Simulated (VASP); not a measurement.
# SnSe2 (P-3m1) in VASP: notebook, part 2 of 2

VASP 6.6.1.

**3. Relaxation of cell and atoms, PBEsol, target pressure 25.8 GPa, at which the enthalpy is minimised**

This run uses another cell than the first one, of 18.97 Å³/atom.

The input, INCAR:

```
SYSTEM = SnSe2
ALGO = Normal
EDIFF = 1E-7
EDIFFG = -0.05
ENCUT = 500
GGA = PS
GGA_COMPAT = .False.
IBRION = 2
ISIF = 3
ISMEAR = 0
LASPH = .True.
LCHARG = .False.
LREAL = .False.
LWAVE = .False.
NELM = 120
NELMIN = 4
NSW = 80
PREC = Accurate
PSTRESS = 258.0
SIGMA = 0.1
```

The input, KPOINTS:

```
k-points
0
Gamma
  6 6 4
  0 0 0
```

The input, POSCAR:

```
SnSe2
1.0
    3.5705124517      0.0000000000      0.0000000000
   -1.7852562259      3.0921544877      0.0000000000
    0.0000000000      0.0000000000      5.1555328880
Sn Se
1 2
Direct
    0.0000000000      0.0000000000      0.0000000000
    0.3333333333      0.6666666667      0.3059933163
    0.6666666667      0.3333333333      0.6940066837
```

Potentials or basis: VASP PAW PBE potentials, release 64 (Sn_d, Se).

Started as:

```console
$ cat potpaw_PBE.64/Sn_d/POTCAR potpaw_PBE.64/Se/POTCAR > POTCAR
$ mpirun -np 1 vasp_std > vasp.out
```

OUTCAR:

```text
SYSTEM = SnSe2
   EDIFF = 1E-7
   EDIFFG = -0.05
   ENCUT = 500
   GGA = PS
   IBRION = 2
   ISIF = 3
   ISMEAR = 0
   LASPH = .True.
   LREAL = .False.
   NELM = 120
   NELMIN = 4
   NSW = 80
   PREC = Accurate
   PSTRESS = 258.0

 ion  position               nearest neighbor table
   1  0.000  0.000  0.000-   2 2.60   3 2.60   3 2.60   2 2.60   3 2.60   2 2.60
   2  0.333  0.667  0.306-   1 2.60   1 2.60   1 2.60
   3  0.667  0.333  0.694-   1 2.60   1 2.60   1 2.60

  LATTYP: Found a hexagonal cell.
 ALAT       =     3.5705124517
 C/A-ratio  =     1.4439195935

  Lattice vectors:

 A1 = (   3.5705124517,   0.0000000000,   0.0000000000)
 A2 = (  -1.7852562259,   3.0921544877,   0.0000000000)
 A3 = (   0.0000000000,   0.0000000000,   5.1555328880)

Analysis of symmetry for initial positions (statically):
=====================================================================
 Subroutine PRICEL returns:
 Original cell was already a primitive cell.

 Routine SETGRP: Setting up the symmetry group for a
 hexagonal supercell.

 Subroutine GETGRP returns: Found 12 space group operations
 (whereof 12 operations were pure point group operations)
 out of a pool of 24 trial point group operations.

The static configuration has the point symmetry D_3d.

Analysis of symmetry for dynamics (positions and initial velocities):
=====================================================================
 Subroutine PRICEL returns:
 Original cell was already a primitive cell.

 Routine SETGRP: Setting up the symmetry group for a
 hexagonal supercell.

 Subroutine GETGRP returns: Found 12 space group operations
 (whereof 12 operations were pure point group operations)
 out of a pool of 24 trial point group operations.

The dynamic configuration has the point symmetry D_3d.

 Subroutine INISYM returns: Found 12 space group operations
 (whereof 12 operations are pure point group operations),
 and found     1 'primitive' translations

----------------------------------------------------------------------------------------

                                     Primitive cell

  volume of cell :      56.9201

  direct lattice vectors                    reciprocal lattice vectors
     3.570512452  0.000000000  0.000000000     0.280071842  0.161699553  0.000000000
    -1.785256226  3.092154488  0.000000000     0.000000000  0.323399107  0.000000000
     0.000000000  0.000000000  5.155532888     0.000000000  0.000000000  0.193966370

  length of vectors
     3.570512452  3.570512452  5.155532888     0.323399107  0.323399107  0.193966370

  position of ions in fractional coordinates (direct lattice)
     0.000000000  0.000000000  0.000000000
     0.333333333  0.666666667  0.305993316
     0.666666667  0.333333333  0.694006684

  ion indices of the primitive-cell ions
   primitive index   ion index
                 1           1
                 2           2
                 3           3

----------------------------------------------------------------------------------------

 KPOINTS: k-points

Automatic generation of k-mesh.
 Grid dimensions read from file:
 generate k-points for:    6    6    4

 Generating k-lattice:

  Cartesian coordinates                     Fractional coordinates (reciprocal lattice)
     0.046678640  0.026949926  0.000000000     0.166666667 -0.000000000  0.000000000
     0.000000000  0.053899851  0.000000000     0.000000000  0.166666667  0.000000000
     0.000000000  0.000000000  0.048491593     0.000000000  0.000000000  0.250000000

  Length of vectors
     0.053899851  0.053899851  0.048491593

  Shift w.r.t. Gamma in fractional coordinates (k-lattice)
     0.000000000  0.000000000  0.000000000

 Subroutine IBZKPT returns following result:
 ===========================================

 Found     24 irreducible k-points:

 Following reciprocal coordinates:
            Coordinates               Weight
  0.000000  0.000000  0.000000      1.000000
  0.166667  0.000000  0.000000      6.000000
  0.333333 -0.000000  0.000000      6.000000
  0.500000 -0.000000  0.000000      3.000000
  0.166667  0.166667  0.000000      6.000000
  0.333333  0.166667  0.000000     12.000000
[... 16 lines left out ...]
  0.333333  0.166667  0.500000     12.000000
  0.333333  0.333333  0.500000      2.000000
   k-points           NKPTS =     24   k-points in BZ     NKDIM =     24   number of bands    NBANDS=     17
   number of dos      NEDOS =    301   number of ions     NIONS =      3
   total plane-waves  NPLWV =  31360
   dimension x,y,z NGX =    28 NGY =   28 NGZ =   40
   dimension x,y,z NGXF=    56 NGYF=   56 NGZF=   80
   ions per type =               1   2
   NGX,Y,Z   is equivalent  to a cutoff of  13.04, 13.04, 12.90 a.u.
   NGXF,Y,Z  is equivalent  to a cutoff of  26.07, 26.07, 25.80 a.u.
 SYSTEM =  SnSe2
   PREC   = accura    normal or accurate (medium, high low for compatibility)
   ISTART =      0    job   : 0-new  1-cont  2-samecut
   ICHARG =      2    charge: 1-file 2-atom 10-const
   ISPIN  =      1    spin polarized calculation?
   LNONCOLLINEAR =      F non collinear calculations
   LSORBIT =      F    spin-orbit coupling
   LASPH  =      T    aspherical Exc in radial PAW
   ENCUT  =  500.0 eV  36.75 Ry    6.06 a.u.   6.51  6.51  9.40*2*pi/ulx,y,z
   NELM   =    120;   NELMIN=  4; NELMDL= -5     # of ELM steps
   EDIFF  = 0.1E-06   stopping-criterion for ELM
   LREAL  =      F    real-space projection
   EDIFFG = -.5E-01   stopping-criterion for IOM
   NSW    =     80    number of steps for IOM
   IBRION =      2    ionic relax: 0-MD 1-quasi-New 2-CG
   NFREE  =      1    steps in history (QN), initial steepest desc. (CG)
   ISIF   =      3    stress and relaxation
   ISYM   =      2    0-nonsym 1-usesym 2-fastsym
   POTIM  = 0.5000    time-step for ionic-motion
   TEBEG  =    0.0;   TEEND  =   0.0 temperature during run
   PSTRESS=  258.0 pullay stress
   NELECT =      26.0000    total number of electrons
   NUPDOWN=      -1.0000    fix difference up-down
   EMIN   =  10.00;   EMAX   =-10.00  energy-range for DOS
   EFERMI =   0.00;   METHOD = LEGACY
   ISMEAR =     0;   SIGMA  =   0.10  broadening in eV -4-tet -1-fermi 0-gaus
   EFERMI_NEDOS =   21; number of points for ismear=-14 and -15
   IALGO  =     38    algorithm
   IMIX   =      4    mixing-type and parameters
     AMIX     =   0.40;   BMIX     =  1.00
     AMIX_MAG =   1.60;   BMIX_MAG =  1.00
  volume/ion in A,a.u.               =      18.97       128.04
  Fermi-wavevector in a.u.,A,eV,Ry     =   1.260794  2.382555 21.627846  1.589602
  Thomas-Fermi vector in A             =   2.394286
   LORBIT       =      0    0 simple, 1 ext, 2 COOP (PROOUT), +10 PAW based schemes
   GGA     = PS    functional components
   LHFCALC =     F    Hartree Fock is set to
   AEXX    =    0.0000 exact exchange contribution
   IVDW    =     0    specifies the selected vdW correction
   LEPSILON=     F    determine dielectric tensor
   LRPA    =     F    only Hartree local field effects (RPA)
 conjugate gradient relaxation of ions
 non-spin polarized calculation
 Gauss-broadening in eV      SIGMA  =   0.10
  energy-cutoff  :      500.00
  volume of cell :       56.92
 maximum number of plane-waves:      1465
 NGX is ok and might be reduce to    28

--------------------------------------- Ionic step        1  -------------------------------------------

 number of electron      25.9999991 magnetization

 Free energy of the ion-electron system (eV)
  ---------------------------------------------------
  ext. energy  EPLUGINS =         0.00000000
  ---------------------------------------------------
  free energy    TOTEN  =       -11.87272625 eV

  energy without entropy =      -11.86691705  energy(sigma->0) =      -11.86982165

------------------------ aborting loop because EDIFF is reached ----------------------------------------

  FORCE on cell =-STRESS in cart. coord.  units (eV):
  Direction    XX          YY          ZZ          XY          YZ          ZX
  --------------------------------------------------------------------------------------
  -------------------------------------------------------------------------------------
  Total        9.2603621      9.2603621      9.2747074     -0.0000000      0.0000000      0.0000000
  in kB      260.6593176    260.6593176    261.0631066     -0.0000000      0.0000000      0.0000000
  external PRESSURE =       2.7939139 kB  Pullay stress =     258.0000000 kB
[... 63 lines left out ...]
  enthalpy is  TOTEN    =        -2.7065750262 eV   P V=        9.2098460699

--------------------------------------- Ionic step        3  -------------------------------------------

 number of electron      25.9999991 magnetization

 Free energy of the ion-electron system (eV)
  ---------------------------------------------------
  ext. energy  EPLUGINS =         0.00000000
  ---------------------------------------------------
  free energy    TOTEN  =       -11.88889088 eV

  energy without entropy =      -11.88305591  energy(sigma->0) =      -11.88597339

 E-fermi :   8.7280     XC(G=0): -11.2606

 val. band max:        8.4504743074   @ k =   0.3333   0.3333   0.5000
 cond. band min:       8.7828617298   @ k =   0.1667   0.0000   0.0000
 fundamental gap:      0.3323874224
 Fermi energy:         8.7279635259

 k-point     1 :       0.0000    0.0000    0.0000
  band No.  band energies     occupation
      1     -13.4194      2.00000
      2     -13.4194      2.00000
      3     -13.3641      2.00000
      4     -13.3281      2.00000
      5     -13.3281      2.00000
      6      -8.0169      2.00000
[... 9 lines left out ...]
     16      13.3140      0.00000
     17      13.3140      0.00000
[... 488 lines left out ...]
  FREE ENERGIE OF THE ION-ELECTRON SYSTEM (eV)
  ---------------------------------------------------
  free  energy   TOTEN  =       -11.8888908835 eV

  energy  without entropy=      -11.8830559054  energy(sigma->0) =      -11.88597339

  enthalpy is  TOTEN    =        -2.7069788425 eV   P V=        9.1819120410

 reached required accuracy - stopping structural energy minimisation
```

CONTCAR:

```text
SnSe2
   1.00000000000000
     3.5724920791019805   -0.0000000000031376    0.0000000000000000
    -1.7862460396037352    3.0938688953216178   -0.0000000000000000
     0.0000000000000000    0.0000000000000000    5.1588253317845378
  Sn              Se
     1     2
Direct
     0.0000000000000000    0.0000000000000000    1.0000000000000000
     0.3333333332999970    0.6666666667000030    0.3061764713840791
     0.6666666667000030    0.3333333332999970    0.6938235286159209

  0.00000000E+00  0.00000000E+00  0.00000000E+00
  0.00000000E+00  0.00000000E+00  0.00000000E+00
  0.00000000E+00  0.00000000E+00  0.00000000E+00
```

Run time: 47 s. Hardware: 1 thread of Intel Xeon 8481C, shared host; peak memory 0.19 GiB.

Results:

* Free energy: -11.8889 eV
* Relaxed volume: 19.01 Å³/atom
* Relaxed cell: a = 3.572 Å, b = 3.572 Å, c = 5.159 Å, α = 90.00°, β = 90.00°, γ = 120.00°
* Space group after relaxing (to 0.1 Å): P-3m1 (No. 164)
* Energy change on relaxing (the run minimises the enthalpy): -5.4 meV/atom
* Ionic steps: 3
* Pressure after relaxing: 25.7 GPa
* Largest force after relaxing: 0.028 eV/Å
* Band gap on the k mesh: zero (bands 13 and 14 overlap by 1.31 eV)

Forces in eV/Å, atoms in the order of the input:
```
Sn   0.000  0.000  0.000
Se   0.000  0.000  0.028
Se   0.000  0.000 -0.028
```

Step by step:
| step | energy change (eV) | largest force (eV/Å) | pressure (GPa) | volume (Å³) |
| --- | --- | --- | --- | --- |
| 1 | 0.0000 | 0.0535 | 26.08 | 56.92 |
| 2 | -0.0437 | 0.0150 | 25.12 | 57.19 |
| 3 | -0.0162 | 0.0283 | 25.72 | 57.02 |

Final structure:
```xyz
3
Lattice="3.5725 0.0000 0.0000 -1.7862 3.0939 0.0000 0.0000 0.0000 5.1588" Properties=species:S:1:pos:R:3 pbc="T T T"
Sn    0.0000    0.0000    5.1588
Se    0.0000    2.0626    1.5795
Se    1.7862    1.0313    3.5793
```

Caveat: the cell is relaxed towards a set pressure, so the run minimises the enthalpy, not the energy; the PAW data sets were made with another functional, which shifts forces and pressure a little; spin-orbit coupling is left out, which moves the levels of the heavy elements; the relaxation stopped at a loose force limit of 0.05 eV/Å, so its end isn't a converged minimum.

The gap in the log of VASP goes by the Fermi energy; the results here count the filled bands.